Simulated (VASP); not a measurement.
# Ir (P6_3/mmc) in VASP: further runs

Ir is run at these levels: PBEsol; tasks: single point.

Everything below comes from runs of VASP 6.6.1. Logs are shortened: lines on timing, memory, paths and dates and some standing lists are left out, and cuts for length are marked.

## Step 1: The cell of the first run

The structure is hexagonal, space group P6_3/mmc (No. 194). The conventional cell has a = 2.751 Å, b = 2.751 Å, c = 4.462 Å, α = 90.00°, β = 90.00°, γ = 120.00°. Ir (site symmetry -6m2) has 12 Ir at 2.74 to 2.75 Å within 3.6 Å.

This isn't the form of Ir at room conditions, which is fcc.

## Step 2: Single point, PBEsol

INCAR

```
  PREC = Accurate
  ENCUT = 500
  EDIFF = 1E-6
  ISMEAR = -1
  SIGMA = 0.1
  LREAL = F
  LASPH = T
  NELM = 120
  ALGO = Normal
  ISIF = 2
  LWAVE = F
  LCHARG = F
  GGA = PS
  NBANDS = 16
  GGA_COMPAT = F
```

KPOINTS

```
Automatic mesh
0
Gamma
  11 11 6
```

POSCAR

```
Ir
1.0
    2.7513778900      0.0000000000      0.0000000000
   -1.3756889450      2.3827631482      0.0000000000
    0.0000000000      0.0000000000      4.4622900000
Ir
2
Direct
    0.6666666667      0.3333333333      0.7500000000
    0.3333333333      0.6666666667      0.2500000000
```

Potentials or basis: VASP PAW PBE potentials, release 64 (Ir).

On the command line:

```bash
> cat potpaw_PBE.64/Ir/POTCAR > POTCAR
> mpirun -np 1 vasp_std > vasp.out
```

OUTCAR:

```text
PREC = Accurate
   ENCUT = 500
   EDIFF = 1E-6
   ISMEAR = -1
   LREAL = F
   LASPH = T
   NELM = 120
   ISIF = 2
   GGA = PS

 ion  position               nearest neighbor table
   1  0.667  0.333  0.750-   2 2.74   2 2.74   2 2.74   2 2.74   2 2.74   2 2.74
   2  0.333  0.667  0.250-   1 2.74   1 2.74   1 2.74   1 2.74   1 2.74   1 2.74

  LATTYP: Found a hexagonal cell.
 ALAT       =     2.7513778900
 C/A-ratio  =     1.6218382855

  Lattice vectors:

 A1 = (   2.7513778900,   0.0000000000,   0.0000000000)
 A2 = (  -1.3756889450,   2.3827631482,   0.0000000000)
 A3 = (   0.0000000000,   0.0000000000,   4.4622900000)

Analysis of symmetry for initial positions (statically):
=====================================================================
 Subroutine PRICEL returns:
 Original cell was already a primitive cell.

 Routine SETGRP: Setting up the symmetry group for a
 hexagonal supercell.

 Subroutine GETGRP returns: Found 24 space group operations
 (whereof 12 operations were pure point group operations)
 out of a pool of 24 trial point group operations.

The static configuration has the point symmetry D_3d.
 The point group associated with its full space group is D_6h.

Analysis of symmetry for dynamics (positions and initial velocities):
=====================================================================
 Subroutine PRICEL returns:
 Original cell was already a primitive cell.

 Routine SETGRP: Setting up the symmetry group for a
 hexagonal supercell.

 Subroutine GETGRP returns: Found 24 space group operations
 (whereof 12 operations were pure point group operations)
 out of a pool of 24 trial point group operations.

The dynamic configuration has the point symmetry D_3d.
 The point group associated with its full space group is D_6h.

 Subroutine INISYM returns: Found 24 space group operations
 (whereof 12 operations are pure point group operations),
 and found     1 'primitive' translations

----------------------------------------------------------------------------------------

                                     Primitive cell

  volume of cell :      29.2542

  direct lattice vectors                    reciprocal lattice vectors
     2.751377890  0.000000000  0.000000000     0.363454255  0.209840412  0.000000000
    -1.375688945  2.382763148  0.000000000     0.000000000  0.419680823  0.000000000
     0.000000000  0.000000000  4.462290000     0.000000000  0.000000000  0.224100182

  length of vectors
     2.751377890  2.751377890  4.462290000     0.419680823  0.419680823  0.224100182

  position of ions in fractional coordinates (direct lattice)
     0.666666667  0.333333333  0.750000000
     0.333333333  0.666666667  0.250000000

  ion indices of the primitive-cell ions
   primitive index   ion index
                 1           1
                 2           2

----------------------------------------------------------------------------------------

 KPOINTS: Automatic mesh

Automatic generation of k-mesh.
 Grid dimensions read from file:
 generate k-points for:   11   11    6

 Generating k-lattice:

  Cartesian coordinates                     Fractional coordinates (reciprocal lattice)
     0.033041296  0.019076401  0.000000000     0.090909091 -0.000000000  0.000000000
     0.000000000  0.038152802  0.000000000     0.000000000  0.090909091  0.000000000
     0.000000000  0.000000000  0.037350030     0.000000000  0.000000000  0.166666667

  Length of vectors
     0.038152802  0.038152802  0.037350030

  Shift w.r.t. Gamma in fractional coordinates (k-lattice)
     0.000000000  0.000000000  0.000000000

 Subroutine IBZKPT returns following result:
 ===========================================

 Found     64 irreducible k-points:

 Following reciprocal coordinates:
            Coordinates               Weight
  0.000000  0.000000  0.000000      1.000000
  0.090909 -0.000000  0.000000      6.000000
  0.181818 -0.000000  0.000000      6.000000
  0.272727 -0.000000  0.000000      6.000000
  0.363636 -0.000000  0.000000      6.000000
  0.454545 -0.000000  0.000000      6.000000
[... 16 lines left out ...]
  0.090909  0.090909  0.166667     12.000000
  0.181818  0.090909  0.166667     24.000000
 [... further k-points ...]
   k-points           NKPTS =     64   k-points in BZ     NKDIM =     64   number of bands    NBANDS=     16
   number of dos      NEDOS =    301   number of ions     NIONS =      2
   total plane-waves  NPLWV =  14400
   dimension x,y,z NGX =    20 NGY =   20 NGZ =   36
   dimension x,y,z NGXF=    40 NGYF=   40 NGZF=   72
   ions per type =               2
   NGX,Y,Z   is equivalent  to a cutoff of  12.08, 12.08, 13.41 a.u.
   NGXF,Y,Z  is equivalent  to a cutoff of  24.17, 24.17, 26.82 a.u.
 SYSTEM =  unknown system
   PREC   = accura    normal or accurate (medium, high low for compatibility)
   ISTART =      0    job   : 0-new  1-cont  2-samecut
   ICHARG =      2    charge: 1-file 2-atom 10-const
   ISPIN  =      1    spin polarized calculation?
   LNONCOLLINEAR =      F non collinear calculations
   LSORBIT =      F    spin-orbit coupling
   LASPH  =      T    aspherical Exc in radial PAW
   ENCUT  =  500.0 eV  36.75 Ry    6.06 a.u.   5.02  5.02  8.14*2*pi/ulx,y,z
   NELM   =    120;   NELMIN=  2; NELMDL= -5     # of ELM steps
   EDIFF  = 0.1E-05   stopping-criterion for ELM
   LREAL  =      F    real-space projection
   EDIFFG = 0.1E-04   stopping-criterion for IOM
   NSW    =      0    number of steps for IOM
   IBRION =     -1    ionic relax: 0-MD 1-quasi-New 2-CG
   NFREE  =      0    steps in history (QN), initial steepest desc. (CG)
   ISIF   =      2    stress and relaxation
   ISYM   =      2    0-nonsym 1-usesym 2-fastsym
   POTIM  = 0.5000    time-step for ionic-motion
   TEBEG  =    0.0;   TEEND  =   0.0 temperature during run
   PSTRESS=    0.0 pullay stress
   NELECT =      18.0000    total number of electrons
   NUPDOWN=      -1.0000    fix difference up-down
   EMIN   =  10.00;   EMAX   =-10.00  energy-range for DOS
   EFERMI =   0.00;   METHOD = LEGACY
   ISMEAR =    -1;   SIGMA  =   0.10  broadening in eV -4-tet -1-fermi 0-gaus
   EFERMI_NEDOS =   21; number of points for ismear=-14 and -15
   IALGO  =     38    algorithm
   IMIX   =      4    mixing-type and parameters
     AMIX     =   0.40;   BMIX     =  1.00
     AMIX_MAG =   1.60;   BMIX_MAG =  1.00
  volume/ion in A,a.u.               =      14.63        98.71
  Fermi-wavevector in a.u.,A,eV,Ry     =   1.392417  2.631287 26.379323  1.938826
  Thomas-Fermi vector in A             =   2.516162
   LORBIT       =      0    0 simple, 1 ext, 2 COOP (PROOUT), +10 PAW based schemes
   GGA     = PS    functional components
   LHFCALC =     F    Hartree Fock is set to
   AEXX    =    0.0000 exact exchange contribution
   IVDW    =     0    specifies the selected vdW correction
   LEPSILON=     F    determine dielectric tensor
   LRPA    =     F    only Hartree local field effects (RPA)
 non-spin polarized calculation
  energy-cutoff  :      500.00
  volume of cell :       29.25
 maximum number of plane-waves:       768
 NGX is ok and might be reduce to    20

 number of electron      18.0000000 magnetization

 Free energy of the ion-electron system (eV)
  ---------------------------------------------------
  ext. energy  EPLUGINS =         0.00000000
  ---------------------------------------------------
  free energy    TOTEN  =       -19.46948192 eV

  energy without entropy =      -19.37799637  energy(sigma->0) =      -19.42373914

 E-fermi :   9.7707     XC(G=0): -13.9061

 val. band max:        9.7654428303   @ k =   0.3636   0.1818   0.1667
 cond. band min:       9.7788377056   @ k =   0.2727   0.0909   0.3333
 fundamental gap:      0.0133948753
 Fermi energy:         9.7706973015

 k-point     1 :       0.0000    0.0000    0.0000
  band No.  band energies     occupation
      1      -1.1575      2.00000
      2       1.9078      2.00000
      3       6.0151      2.00000
      4       6.1211      2.00000
      5       6.1211      2.00000
      6       6.7488      2.00000
[... 8 lines left out ...]
     15      26.2006      0.00000
     16      27.2072      0.00000

 k-point     2 :       0.0909   -0.0000    0.0000
  band No.  band energies     occupation
      1      -0.8467      2.00000
      2       2.1821      2.00000
      3       5.6018      2.00000
      4       6.3811      2.00000
      5       6.4536      2.00000
      6       6.6123      2.00000
[... 8 lines left out ...]
     15      26.5985      0.00000
     16      27.6245      0.00000

 k-point     3 :       0.1818   -0.0000    0.0000
  band No.  band energies     occupation
      1       0.0180      2.00000
      2       2.8316      2.00000
      3       5.1142      2.00000
      4       5.7595      2.00000
      5       6.1606      2.00000
      6       6.8978      2.00000
[... 8 lines left out ...]
     15      26.8851      0.00000
     16      27.2920      0.00000

 k-point     4 :       0.2727   -0.0000    0.0000
  band No.  band energies     occupation
      1       1.1879      2.00000
      2       3.1405      2.00000
      3       4.5348      2.00000
      4       5.1372      2.00000
      5       5.9985      2.00000
      6       6.4336      2.00000
[... 8 lines left out ...]
     15      24.8850      0.00000
     16      25.3518      0.00000
[... 324 lines left out ...]
 k-point    22 :       0.4545   -0.0000    0.1667
  band No.  band energies     occupation
      1       2.1824      2.00000
      2       2.6588      2.00000
      3       3.8431      2.00000
      4       4.8628      2.00000
      5       6.0910      2.00000
      6       6.8732      2.00000
[... 8 lines left out ...]
     15      22.0167      0.00000
     16      22.4796      0.00000

 k-point    23 :       0.0909    0.0909    0.1667
  band No.  band energies     occupation
      1       0.0205      2.00000
      2       2.7123      2.00000
      3       5.2327      2.00000
      4       5.5539      2.00000
      5       6.1102      2.00000
      6       6.5706      2.00000
[... 8 lines left out ...]
     15      26.6521      0.00000
     16      27.0781      0.00000

 k-point    24 :       0.1818    0.0909    0.1667
  band No.  band energies     occupation
      1       1.0150      2.00000
      2       3.4038      2.00000
      3       4.6397      2.00000
      4       4.8732      2.00000
      5       5.8362      2.00000
      6       6.4331      2.00000
[... 8 lines left out ...]
     15      24.8532      0.00000
     16      26.2642      0.00000

 [... further k-points ...]

------------------------ aborting loop because EDIFF is reached ----------------------------------------

  FORCE on cell =-STRESS in cart. coord.  units (eV):
  Direction    XX          YY          ZZ          XY          YZ          ZX
  --------------------------------------------------------------------------------------
  -------------------------------------------------------------------------------------
  Total       -2.0058519     -2.0058519     -2.1755707      0.0000000     -0.0000000     -0.0000000
  in kB     -109.8551791   -109.8551791   -119.1502282      0.0000000     -0.0000000     -0.0000000
  external PRESSURE =    -112.9535288 kB  Pullay stress =       0.0000000 kB

 VOLUME and BASIS-vectors are now :
 -----------------------------------------------------------------------------
  energy-cutoff  :      500.00
  volume of cell :       29.25
      direct lattice vectors                 reciprocal lattice vectors
     2.751377890  0.000000000  0.000000000     0.363454255  0.209840412  0.000000000
    -1.375688945  2.382763148  0.000000000     0.000000000  0.419680823  0.000000000
     0.000000000  0.000000000  4.462290000     0.000000000  0.000000000  0.224100182

 POSITION                                       TOTAL-FORCE (eV/Angst)
 -----------------------------------------------------------------------------------
      1.37569      0.79425      3.34672        -0.000000      0.000000      0.000000
     -0.00000      1.58851      1.11557         0.000000     -0.000000      0.000000
 -----------------------------------------------------------------------------------
    total drift:                               -0.000000      0.000000     -0.000000

  FREE ENERGIE OF THE ION-ELECTRON SYSTEM (eV)
  ---------------------------------------------------
  free  energy   TOTEN  =       -19.4694819163 eV

  energy  without entropy=      -19.3779963681  energy(sigma->0) =      -19.42373914
```

It took 17 s on 1 thread of Intel Xeon Platinum 8259CL at 2.50GHz (Skylake/Cascade Lake), shared host; peak memory 0.15 GiB.

Results:

```yaml
Free_energy: -19.4695 eV
Pressure: -11.3 GPa
Band_gap_on_the_k_mesh: zero (bands 9 and 10 overlap by 3.09 eV)
```

Levels at points of the mesh, in eV from the Fermi level:
| k point | band 5 | band 6 | band 7 | band 8 | band 9 | band 10 | band 11 | band 12 | band 13 | band 14 |
| --- | --- | --- | --- | --- | --- | --- | --- | --- | --- | --- |
| (0.00, 0.00, 0.00) | -3.65 | -3.02 | -3.02 | -2.26 | -2.26 | -0.77 | 0.28 | 0.28 | 6.76 | 14.29 |
| (0.00, 0.00, 0.50) | -3.77 | -3.77 | -3.77 | -3.77 | -0.44 | -0.44 | -0.44 | -0.44 | 13.56 | 13.56 |

Caveat: the cell stands under tension; the PAW data sets were made with another functional, which shifts forces and pressure a little; spin-orbit coupling is left out, which moves the levels of the heavy elements.

## Step 3: Single point, PBEsol

INCAR

```
PREC = Accurate
ENCUT = 500
EDIFF = 1E-6
ISMEAR = -1
SIGMA = 0.05
LREAL = F
LASPH = T
NELM = 120
ALGO = Normal
ISIF = 2
LWAVE = F
LCHARG = F
GGA = PS
NBANDS = 16
GGA_COMPAT = F
```

KPOINTS is that of step 2.

POSCAR is that of step 2.

Potentials or basis: VASP PAW PBE potentials, release 64 (Ir).

On the command line:

```bash
> cat potpaw_PBE.64/Ir/POTCAR > POTCAR
> mpirun -np 1 vasp_std > vasp.out
```

Wall time 17 s (1 thread of Intel Xeon Platinum 8259CL at 2.50GHz (Skylake/Cascade Lake), shared host); peak memory 0.15 GiB.

It converged, with:

| Item | Value |
| --- | --- |
| Free energy | -19.4339 eV |
| Pressure | -11.6 GPa |
| Band gap on the k mesh | zero (bands 9 and 10 overlap by 3.09 eV) |

Stress tensor (GPa, compression positive):
```
-11.47   0.00   0.00
  0.00 -11.47   0.00
  0.00   0.00 -11.95
```

Levels at points of the mesh, in eV from the Fermi level:
| k point | band 6 | band 7 | band 8 | band 9 | band 10 | band 11 | band 12 | band 13 |
| --- | --- | --- | --- | --- | --- | --- | --- | --- |
| (0.00, 0.00, 0.00) | -3.02 | -3.02 | -2.26 | -2.26 | -0.78 | 0.28 | 0.28 | 6.75 |
| (0.00, 0.00, 0.50) | -3.77 | -3.77 | -3.77 | -0.44 | -0.44 | -0.44 | -0.44 | 13.56 |

Caveat: the cell stands under tension; the PAW data sets were made with another functional, which shifts forces and pressure a little; spin-orbit coupling is left out, which moves the levels of the heavy elements.

## Step 4: Single point, PBEsol

INCAR

```
SYSTEM = Ir
PREC = Accurate ; ENCUT = 500
EDIFF = 1E-6 ; ISMEAR = -1
SIGMA = 0.025 ; LREAL = .FALSE.
LASPH = .TRUE. ; NELM = 120
ALGO = Normal ; ISIF = 2
LWAVE = .FALSE. ; LCHARG = .TRUE.
GGA = PS ; LELF = .TRUE.
LVHAR = .TRUE. ; NBANDS = 16
GGA_COMPAT = .FALSE.
```

KPOINTS

```
Automatic mesh
0
G
  11 11 6
  0 0 0
```

POSCAR is that of step 3.

On the command line:

```bash
> cat potpaw_PBE.64/Ir/POTCAR > POTCAR
> mpirun -np 1 vasp_std > vasp.out
```

Run time: 20 s. Hardware: 1 thread of Intel Xeon Platinum 8259CL at 2.50GHz (Skylake/Cascade Lake), shared host; peak memory 0.15 GiB.

Results (log left out):

- Free energy: -19.4236 eV
- Pressure: -11.7 GPa
- Band gap on the k mesh: zero (bands 9 and 10 overlap by 3.09 eV)

Levels at points of the mesh, in eV from the Fermi level:
| k point | band 5 | band 6 | band 7 | band 8 | band 9 | band 10 | band 11 | band 12 | band 13 | band 14 |
| --- | --- | --- | --- | --- | --- | --- | --- | --- | --- | --- |
| (0.00, 0.00, 0.00) | -3.65 | -3.03 | -3.03 | -2.26 | -2.26 | -0.78 | 0.27 | 0.27 | 6.75 | 14.29 |
| (0.00, 0.00, 0.50) | -3.77 | -3.77 | -3.77 | -3.77 | -0.44 | -0.44 | -0.44 | -0.44 | 13.56 | 13.56 |

Caveat: the cell stands under tension; the PAW data sets were made with another functional, which shifts forces and pressure a little; spin-orbit coupling is left out, which moves the levels of the heavy elements.

## Step 5: The runs side by side

| smearing | gap on the mesh (eV) | pressure (GPa) |
| --- | --- | --- |
| fermi-dirac 0.1 eV | none | -11.3 |
| fermi-dirac 0.05 eV | none | -11.6 |
| fermi-dirac 0.025 eV | none | -11.7 |

Alike in all rows: task single point; level PBEsol; potentials or basis VASP PAW PBE potentials, release 64 (Ir); no spin polarisation; cell as given; k mesh 11 × 11 × 6; cutoff (eV) 500.

Caveats: the cell stands under tension; the PAW data sets were made with another functional, which shifts forces and pressure a little; spin-orbit coupling is left out, which moves the levels of the heavy elements.

Absolute energies hang on the potentials; compare differences alone.
